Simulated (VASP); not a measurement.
# Be16H (a cell with a defect) in VASP: further runs

Be16H (a cell with a defect) is run at these levels: LDA; tasks: single point, relaxation of the atoms.

Everything below comes from runs of VASP 6.6.1. Logs are shortened: lines on timing, memory, paths and dates and some standing lists are left out, and cuts for length are marked.

### Step 1. The cell of the first run

The cell holds a defect, 17 atoms: a = 4.580 Å, b = 3.966 Å, c = 7.177 Å, α = 90.00°, β = 90.00°, γ = 90.00°.

### Step 2. Single point, LDA

Input file INCAR:

```
SYSTEM = Be16H
PREC     = Accurate       ! precision mode
ENCUT    = 520            ! plane-wave cutoff, eV
EDIFF    = 1E-6           ! SCF threshold, eV
ISMEAR   = 0              ! smearing method
SIGMA    = 0.15           ! smearing width, eV
LREAL    = Auto         
LASPH    = .TRUE.         ! aspherical terms in the spheres
NELM     = 100            ! most SCF steps
ALGO     = Normal         ! electronic algorithm
ISIF     = 2              ! what is computed and relaxed
LWAVE    = .FALSE.        ! write WAVECAR
LCHARG   = .FALSE.        ! write CHGCAR
GGA      = CA             ! functional
NBANDS   = 30             ! bands
```

Input file KPOINTS:

```
Automatic mesh
0
G
  5 6 4
  0 0 0
```

Input file POSCAR:

```
Be16H
1.0
   -2.2900000000     -3.9663960000      0.0000000000
    3.4350000000     -1.9831980000      0.0000000000
    0.0000000000      0.0000000000      7.1768600000
Be H
16 1
Direct
    0.7507817555      0.5003963873      0.0016925460
    0.4993552242      0.3332110601      0.2458210091
    0.7722473772      0.5131441764      0.5010954736
    0.4994031455      0.3325386964      0.7533545349
    0.4993767612     -0.0030750337      0.0018788512
    0.2485878154      0.8337818075      0.2529842254
    0.4994003974     -0.0352163131      0.5015160117
    0.2469617926      0.8334006408      0.7528360897
    0.2479937772      0.5003593305      0.0016810972
   -0.0006194169      0.3328440460      0.2517892082
    0.2265109853      0.5132085400      0.5011034432
   -0.0005960323      0.3324699477      0.7545548000
   -0.0006233872      0.0007378302      0.0029219712
    0.7501238965      0.8337965728      0.2529760920
   -0.0005886060      0.0111253605      0.5030502916
    0.7518323082      0.8333735426      0.7528364315
    0.4993966063      0.3293883080      0.5301486235
```

Potentials or basis: VASP PAW LDA potentials, release 64 (Be, H).

Command:

```sh
cat potpaw_LDA.64/Be/POTCAR potpaw_LDA.64/H/POTCAR > POTCAR
mpirun -np 1 vasp_std > vasp.out
```

OUTCAR:

```text
SYSTEM = Be16H
   PREC = Accurate
   ENCUT = 520
   EDIFF = 1E-6
   ISMEAR = 0
   LREAL = Auto
   LASPH = .TRUE.
   NELM = 100
   ISIF = 2
   GGA = CA

 ion  position               nearest neighbor table
   1  0.751  0.500  0.002-   2 2.20  12 2.21  16 2.22   4 2.22  10 2.23  14 2.24   9 2.28   5 2.28
                            13 2.29  13 2.29   9 2.30   5 2.31
   2  0.499  0.333  0.246-   9 2.20   1 2.20   5 2.20  10 2.29  14 2.29   6 2.29  10 2.29   6 2.29
                            14 2.29   3 2.33  11 2.33   7 2.35
   3  0.772  0.513  0.501-  17 1.46  11 2.08   7 2.18  10 2.19  14 2.19  16 2.21  12 2.21  15 2.23
                            15 2.25   4 2.31   2 2.33
   4  0.499  0.333  0.753-  17 1.60   9 2.22   1 2.22   5 2.23  12 2.29  12 2.29   8 2.29  16 2.29
                            16 2.30   8 2.30   3 2.31  11 2.31   7 2.32
   5  0.499  0.997  0.002-   2 2.20   8 2.23  16 2.23   4 2.23  14 2.23   6 2.23   1 2.28   9 2.28
                            13 2.29  13 2.29   9 2.30   1 2.31
   6  0.249  0.834  0.253-   7 2.18  11 2.19  13 2.23   5 2.23   9 2.24  15 2.24  14 2.28  10 2.28
                             2 2.29  10 2.29   2 2.29  14 2.30
   7  0.499  0.965  0.502-  17 1.46  11 2.18  14 2.18   3 2.18   6 2.18   8 2.20  16 2.20  15 2.30
                            15 2.30   4 2.32   2 2.35
   8  0.247  0.833  0.753-   7 2.20  11 2.21   9 2.22  13 2.22   5 2.23  15 2.24  16 2.27  12 2.28
                            12 2.29   4 2.29   4 2.30  16 2.31
   9  0.248  0.500  0.002-   2 2.20  12 2.21   8 2.22   4 2.22  10 2.23   6 2.24   1 2.28   5 2.28
                            13 2.29  13 2.29   1 2.30   5 2.30
  10  0.999  0.333  0.252-   3 2.19  11 2.19  15 2.21  13 2.22   1 2.23   9 2.23   6 2.28  14 2.29
                             2 2.29   2 2.29   6 2.29  14 2.29
  11  0.227  0.513  0.501-  17 1.46   3 2.08   7 2.18  10 2.19   6 2.19   8 2.21  12 2.21  15 2.23
                            15 2.25   4 2.31   2 2.33
  12  0.999  0.332  0.755-  15 2.21   9 2.21   1 2.21  11 2.21   3 2.21  13 2.22   8 2.28  16 2.28
                            16 2.29   8 2.29   4 2.29   4 2.29
  13  0.999  0.001  0.003-  12 2.22  10 2.22  16 2.22   8 2.22   6 2.23  14 2.23   9 2.29   1 2.29
                             1 2.29   9 2.29   5 2.29   5 2.29
  14  0.750  0.834  0.253-   7 2.18   3 2.19  13 2.23   5 2.23   1 2.24  15 2.24   6 2.28  10 2.29
                             2 2.29  10 2.29   2 2.29   6 2.30
  15  0.999  0.011  0.503-  10 2.21  12 2.21  11 2.23   3 2.23   8 2.24  16 2.24   6 2.24  14 2.24
                             3 2.25  11 2.25   7 2.30   7 2.30
  16  0.752  0.833  0.753-   7 2.20   3 2.21   1 2.22  13 2.22   5 2.23  15 2.24   8 2.27  12 2.28
                            12 2.29   4 2.29   4 2.30   8 2.31
  17  0.499  0.329  0.530-   7 1.46   3 1.46  11 1.46   4 1.60

  LATTYP: Found a simple orthorhombic cell.
 ALAT       =     3.9663962620
 B/A-ratio  =     1.1547004875
 C/A-ratio  =     1.8094157835

  Lattice vectors:

 A1 = (  -3.4350000000,   1.9831980000,   0.0000000000)
 A2 = (  -2.2900000000,  -3.9663960000,   0.0000000000)
 A3 = (   0.0000000000,   0.0000000000,   7.1768600000)

Analysis of symmetry for initial positions (statically):
=====================================================================
 Subroutine PRICEL returns:
 Original cell was already a primitive cell.

 Routine SETGRP: Setting up the symmetry group for a
 simple orthorhombic supercell.

 Subroutine GETGRP returns: Found  1 space group operations
 (whereof  1 operations were pure point group operations)
 out of a pool of  8 trial point group operations.

The static configuration has the point symmetry C_1 .

Analysis of symmetry for dynamics (positions and initial velocities):
=====================================================================
 Subroutine PRICEL returns:
 Original cell was already a primitive cell.

 Routine SETGRP: Setting up the symmetry group for a
 simple orthorhombic supercell.

 Subroutine GETGRP returns: Found  1 space group operations
 (whereof  1 operations were pure point group operations)
 out of a pool of  8 trial point group operations.

The dynamic configuration has the point symmetry C_1 .

 Subroutine INISYM returns: Found  1 space group operations
 (whereof  1 operations are pure point group operations),
 and found     1 'primitive' translations

----------------------------------------------------------------------------------------

                                     Primitive cell

  volume of cell :     130.3755

  direct lattice vectors                    reciprocal lattice vectors
[... 58 lines left out ...]
     0.036390102 -0.021009837  0.000000000    -0.000000000  0.166666667  0.000000000
     0.000000000  0.000000000  0.034834175     0.000000000  0.000000000  0.250000000

  Length of vectors
     0.043668125  0.042019671  0.034834175

  Shift w.r.t. Gamma in fractional coordinates (k-lattice)
     0.000000000  0.000000000  0.000000000

 Subroutine IBZKPT returns following result:
 ===========================================

 Found     62 irreducible k-points:

 Following reciprocal coordinates:
            Coordinates               Weight
  0.000000  0.000000  0.000000      1.000000
  0.200000  0.000000  0.000000      2.000000
  0.400000  0.000000  0.000000      2.000000
  0.000000  0.166667  0.000000      2.000000
  0.200000  0.166667  0.000000      2.000000
 -0.200000  0.166667  0.000000      2.000000
[... 16 lines left out ...]
  0.000000  0.166667 -0.250000      2.000000
  0.200000  0.166667  0.250000      2.000000
 [... further k-points ...]
   k-points           NKPTS =     62   k-points in BZ     NKDIM =     62   number of bands    NBANDS=     30
   number of dos      NEDOS =    301   number of ions     NIONS =     17
   total plane-waves  NPLWV =  58320
   dimension x,y,z NGX =    36 NGY =   30 NGZ =   54
   dimension x,y,z NGXF=    72 NGYF=   60 NGZF=  108
   ions per type =              16   1
   NGX,Y,Z   is equivalent  to a cutoff of  13.07, 12.57, 12.51 a.u.
   NGXF,Y,Z  is equivalent  to a cutoff of  26.13, 25.15, 25.02 a.u.
 SYSTEM =  Be16H
   PREC   = accura    normal or accurate (medium, high low for compatibility)
   ISTART =      0    job   : 0-new  1-cont  2-samecut
   ICHARG =      2    charge: 1-file 2-atom 10-const
   ISPIN  =      1    spin polarized calculation?
   LNONCOLLINEAR =      F non collinear calculations
   LSORBIT =      F    spin-orbit coupling
   LASPH  =      T    aspherical Exc in radial PAW
   ENCUT  =  520.0 eV  38.22 Ry    6.18 a.u.   8.52  7.37 13.34*2*pi/ulx,y,z
   NELM   =    100;   NELMIN=  2; NELMDL= -5     # of ELM steps
   EDIFF  = 0.1E-05   stopping-criterion for ELM
   LREAL  =      T    real-space projection
   EDIFFG = 0.1E-04   stopping-criterion for IOM
   NSW    =      0    number of steps for IOM
   IBRION =     -1    ionic relax: 0-MD 1-quasi-New 2-CG
   NFREE  =      0    steps in history (QN), initial steepest desc. (CG)
   ISIF   =      2    stress and relaxation
   ISYM   =      2    0-nonsym 1-usesym 2-fastsym
   POTIM  = 0.5000    time-step for ionic-motion
   TEBEG  =    0.0;   TEEND  =   0.0 temperature during run
   PSTRESS=    0.0 pullay stress
   NELECT =      33.0000    total number of electrons
   NUPDOWN=      -1.0000    fix difference up-down
   EMIN   =  10.00;   EMAX   =-10.00  energy-range for DOS
   EFERMI =   0.00;   METHOD = LEGACY
   ISMEAR =     0;   SIGMA  =   0.15  broadening in eV -4-tet -1-fermi 0-gaus
   EFERMI_NEDOS =   21; number of points for ismear=-14 and -15
   IALGO  =     38    algorithm
   IMIX   =      4    mixing-type and parameters
     AMIX     =   0.40;   BMIX     =  1.00
     AMIX_MAG =   1.60;   BMIX_MAG =  1.00
  volume/ion in A,a.u.               =       7.67        51.75
  Fermi-wavevector in a.u.,A,eV,Ry     =   1.035573  1.956950 14.591049  1.072412
  Thomas-Fermi vector in A             =   2.169923
   LORBIT       =      0    0 simple, 1 ext, 2 COOP (PROOUT), +10 PAW based schemes
   GGA     = CA    functional components
   LHFCALC =     F    Hartree Fock is set to
   AEXX    =    0.0000 exact exchange contribution
   IVDW    =     0    specifies the selected vdW correction
   LEPSILON=     F    determine dielectric tensor
   LRPA    =     F    only Hartree local field effects (RPA)
 non-spin polarized calculation
 Gauss-broadening in eV      SIGMA  =   0.15
  energy-cutoff  :      520.00
  volume of cell :      130.38
 maximum number of plane-waves:      3532
 NGX is ok and might be reduce to    36

 number of electron      33.0000001 magnetization

 Free energy of the ion-electron system (eV)
  ---------------------------------------------------
  ext. energy  EPLUGINS =         0.00000000
  ---------------------------------------------------
  free energy    TOTEN  =       -69.14370315 eV

  energy without entropy =      -69.13578960  energy(sigma->0) =      -69.13974637

 E-fermi :   7.1222     XC(G=0): -10.5979

 val. band max:        7.0554910994   @ k =   0.0000   0.5000   0.0000
 cond. band min:       7.1932071506   @ k =   0.4000   0.0000   0.0000
 fundamental gap:      0.1377160512
 Fermi energy:         7.1221817410

 k-point     1 :       0.0000    0.0000    0.0000
  band No.  band energies     occupation
      1      -5.2523      2.00000
      2      -3.0888      2.00000
      3      -2.3169      2.00000
      4      -0.4740      2.00000
      5       0.7802      2.00000
      6       1.3424      2.00000
[... 733 lines left out ...]
     27      11.7272      0.00000
     28      11.9901      0.00000

 [... further k-points ...]

 [bands above 28 left out]

------------------------ aborting loop because EDIFF is reached ----------------------------------------

  FORCE on cell =-STRESS in cart. coord.  units (eV):
  Direction    XX          YY          ZZ          XY          YZ          ZX
  --------------------------------------------------------------------------------------
  -------------------------------------------------------------------------------------
  Total       -3.2118442     -2.7777089     -5.0004375      0.3768634      0.0285565     -0.0492609
  in kB      -39.4701735    -34.1351082    -61.4500955      4.6312531      0.3509297     -0.6053644
  external PRESSURE =     -45.0184591 kB  Pullay stress =       0.0000000 kB

 VOLUME and BASIS-vectors are now :
 -----------------------------------------------------------------------------
  energy-cutoff  :      520.00
  volume of cell :      130.38
      direct lattice vectors                 reciprocal lattice vectors
    -2.290000000 -3.966396000  0.000000000    -0.109170306 -0.189088533  0.000000000
     3.435000000 -1.983198000  0.000000000     0.218340611 -0.126059022  0.000000000
     0.000000000  0.000000000  7.176860000     0.000000000  0.000000000  0.139336702

 POSITION                                       TOTAL-FORCE (eV/Angst)
 -----------------------------------------------------------------------------------
     -0.00043     -3.97028      0.01215        -0.002045      0.004623     -0.005795
      0.00106     -2.64146      1.76422         0.000991     -0.001156     -0.001978
     -0.00580     -4.08071      3.59629         0.003554     -0.001747     -0.003485
     -0.00136     -2.64032      5.40672         0.001600     -0.000415      0.004364
      2.28086     -3.95783      0.01348         0.002406     -0.001737      0.000257
      2.29477     -2.63955      1.81563        -0.001929      0.000792      0.005267
[... 9 lines left out ...]
      1.14094     -4.63481      5.40300         0.001183     -0.002386     -0.006757
     -0.01217     -2.63405      3.80480         0.008474     -0.003625      0.019417
 -----------------------------------------------------------------------------------
    total drift:                               -0.000251     -0.000197     -0.000650

  FREE ENERGIE OF THE ION-ELECTRON SYSTEM (eV)
  ---------------------------------------------------
  free  energy   TOTEN  =       -69.1437031453 eV

  energy  without entropy=      -69.1357896047  energy(sigma->0) =      -69.13974637
```

Run time: 3.8 min. Hardware: 1 thread of Intel Xeon Platinum 8559C (Emerald Rapids), shared host; peak memory 0.28 GiB.

What came out:

| Item | Value |
| --- | --- |
| Free energy | -69.1437 eV |
| Pressure | -4.5 GPa |
| Largest force | 0.021 eV/Å |
| Band gap on the k mesh | zero (an odd number of electrons rules out a gap without spin polarisation) |

Forces on the atoms (eV/Å):
```
Be  -0.002  0.005 -0.006
Be   0.001 -0.001 -0.002
Be   0.004 -0.002 -0.003
Be   0.002  0.000  0.004
Be   0.002 -0.002  0.000
Be  -0.002  0.001  0.005
Be  -0.010  0.006 -0.007
Be   0.002  0.000 -0.006
Be  -0.004 -0.001 -0.005
Be   0.001  0.000  0.009
Be   0.001 -0.002 -0.004
Be   0.001  0.000 -0.005
Be  -0.004  0.002  0.001
Be  -0.003  0.000  0.006
Be   0.002  0.000 -0.001
Be   0.001 -0.002 -0.007
H    0.008 -0.004  0.019
```

Stress tensor (GPa, compression positive):
```
-3.95  0.46 -0.06
 0.46 -3.41  0.04
-0.06  0.04 -6.15
```

Levels at points of the mesh, in eV from the Fermi level:
```csv
k point,band 14,band 15,band 16,band 17,band 18,band 19
"(0.00, 0.00, 0.00)",-3.66,-0.75,0.15,0.43,0.61,0.95
"(0.00, 0.50, 0.00)",-3.62,-2.68,-2.53,-0.07,0.71,0.74
"(0.00, 0.00, 0.50)",-2.09,-2.04,-1.95,0.64,1.50,1.65
"(0.00, 0.50, 0.50)",-3.76,-3.52,-3.51,1.22,1.64,1.73
```

### Step 3. Relaxation of the atoms, LDA

Input file INCAR:

```
PREC = Accurate ; ENCUT = 520
EDIFF = 1E-7 ; ISMEAR = 0
SIGMA = 0.15 ; LREAL = Auto
LASPH = True ; NELM = 100
ALGO = Normal ; ISIF = 2
LWAVE = False ; LCHARG = False
GGA = CA ; IBRION = 2
NSW = 80 ; EDIFFG = -0.03
```

Input file KPOINTS:

```
Automatic mesh
0
Gamma
  5 6 4
```

Input file POSCAR:

```
Be16H
1.0
   -2.2900000000     -3.9663960000      0.0000000000
    3.4350000000     -1.9831980000      0.0000000000
    0.0000000000      0.0000000000      7.1768600000
Be H
16 1
Direct
    0.7500000000      0.5000000000      0.0000000000
    0.5000000000      0.3333333000      0.2500000000
    0.7500000000      0.5000000000      0.5000000000
    0.5000000000      0.3333333000      0.7500000000
    0.5000000000      0.0000000000      0.0000000000
    0.2500000000      0.8333333000      0.2500000000
    0.5000000000      0.0000000000      0.5000000000
    0.2500000000      0.8333333000      0.7500000000
    0.2500000000      0.5000000000      0.0000000000
    0.0000000000      0.3333333000      0.2500000000
    0.2500000000      0.5000000000      0.5000000000
    0.0000000000      0.3333333000      0.7500000000
    0.0000000000      0.0000000000      0.0000000000
    0.7500000000      0.8333333000      0.2500000000
    0.0000000000      0.0000000000      0.5000000000
    0.7500000000      0.8333333000      0.7500000000
    0.4895444000      0.3288185000      0.5622407000
```

Potentials or basis: VASP PAW LDA potentials, release 64 (Be, H).

Command:

```sh
cat potpaw_LDA.64/Be/POTCAR potpaw_LDA.64/H/POTCAR > POTCAR
mpirun -np 1 vasp_std > vasp.out
```

Wall time 24 min (1 thread of Intel Xeon Platinum 8559C (Emerald Rapids), shared host); peak memory 0.28 GiB.

Results (log left out):

```yaml
Free_energy: -69.1436 eV
Energy_gained_by_relaxing: 20.0 meV/atom
Ionic_steps: 10
Pressure_after_relaxing: -4.5 GPa
Largest_force_after_relaxing: 0.020 eV/Å
Band_gap_on_the_k_mesh: zero (an odd number of electrons rules out a gap without spin polarisation)
```

Forces on the atoms (eV/Å):
```
Be   0.007  0.004  0.007
Be   0.006 -0.004  0.017
Be  -0.005  0.006  0.001
Be   0.005 -0.005  0.012
Be   0.007 -0.004 -0.002
Be   0.001  0.003 -0.003
Be   0.004 -0.002 -0.002
Be  -0.002  0.000  0.000
Be  -0.004 -0.009  0.008
Be  -0.011  0.006 -0.002
Be  -0.002  0.004 -0.002
Be  -0.004  0.003  0.010
Be   0.003  0.000 -0.008
Be  -0.004 -0.004 -0.001
Be   0.005 -0.003 -0.019
Be   0.001  0.001  0.002
H   -0.006  0.005 -0.018
```

Stress tensor (GPa, compression positive):
```
-3.98  0.46 -0.06
 0.46 -3.45  0.03
-0.06  0.03 -6.04
```

The path:
| step | energy change (eV) | largest force (eV/Å) | pressure (GPa) |
| --- | --- | --- | --- |
| 1 | 0.0000 | 1.5295 | -4.01 |
| 2 | -0.2652 | 0.4300 | -4.46 |
| 3 | -0.2886 | 0.3295 | -4.46 |
| 4 | -0.3063 | 0.2715 | -4.49 |
| 5 | -0.3200 | 0.2374 | -4.49 |
| 6 | -0.3284 | 0.1607 | -4.49 |
| 7 | -0.3344 | 0.1423 | -4.48 |
| 8 | -0.3387 | 0.0586 | -4.48 |
| 9 | -0.3388 | 0.0601 | -4.48 |
| 10 | -0.3395 | 0.0198 | -4.49 |

Final structure:
```yaml
crystal:
  lattice:
    - [-2.29000, -3.96640, 0.00000]
    - [3.43500, -1.98320, 0.00000]
    - [0.00000, 0.00000, 7.17686]
  atoms:
    - { symbol: Be, position: [0.75107, 0.50005, 0.00114] }
    - { symbol: Be, position: [0.49935, 0.33297, 0.24468] }
    - { symbol: Be, position: [0.77194, 0.51340, 0.50067] }
    - { symbol: Be, position: [0.49931, 0.33222, 0.75353] }
    - { symbol: Be, position: [0.49935, 0.99608, 0.00165] }
    - { symbol: Be, position: [0.24875, 0.83375, 0.25297] }
    - { symbol: Be, position: [0.49937, 0.96555, 0.50123] }
    - { symbol: Be, position: [0.24676, 0.83353, 0.75271] }
    - { symbol: Be, position: [0.24754, 0.50013, 0.00114] }
    - { symbol: Be, position: [0.99936, 0.33324, 0.25184] }
    - { symbol: Be, position: [0.22713, 0.51306, 0.50076] }
    - { symbol: Be, position: [0.99937, 0.33256, 0.75423] }
    - { symbol: Be, position: [0.99940, 0.00063, 0.00299] }
    - { symbol: Be, position: [0.74987, 0.83381, 0.25290] }
    - { symbol: Be, position: [0.99939, 0.01088, 0.50327] }
    - { symbol: Be, position: [0.75197, 0.83351, 0.75268] }
    - { symbol: H, position: [0.49962, 0.33011, 0.53385] }
```

Levels at points of the mesh, in eV from the Fermi level:
| k point | band 12 | band 13 | band 14 | band 15 | band 16 | band 17 | band 18 | band 19 | band 20 | band 21 |
| --- | --- | --- | --- | --- | --- | --- | --- | --- | --- | --- |
| (0.00, 0.00, 0.00) | -4.28 | -4.02 | -3.65 | -0.76 | 0.14 | 0.44 | 0.62 | 0.94 | 1.08 | 1.34 |
| (0.00, 0.50, 0.00) | -4.02 | -3.72 | -3.62 | -2.68 | -2.54 | -0.06 | 0.71 | 0.74 | 0.86 | 0.96 |
| (0.00, 0.00, 0.50) | -3.52 | -2.69 | -2.10 | -2.05 | -1.95 | 0.65 | 1.48 | 1.65 | 1.72 | 1.81 |
| (0.00, 0.50, 0.50) | -4.90 | -4.16 | -3.77 | -3.53 | -3.52 | 1.18 | 1.64 | 1.74 | 1.78 | 2.30 |

(Part 1 of 2 ends here.)

The gap in the log of VASP goes by the Fermi energy; the results here count the filled bands.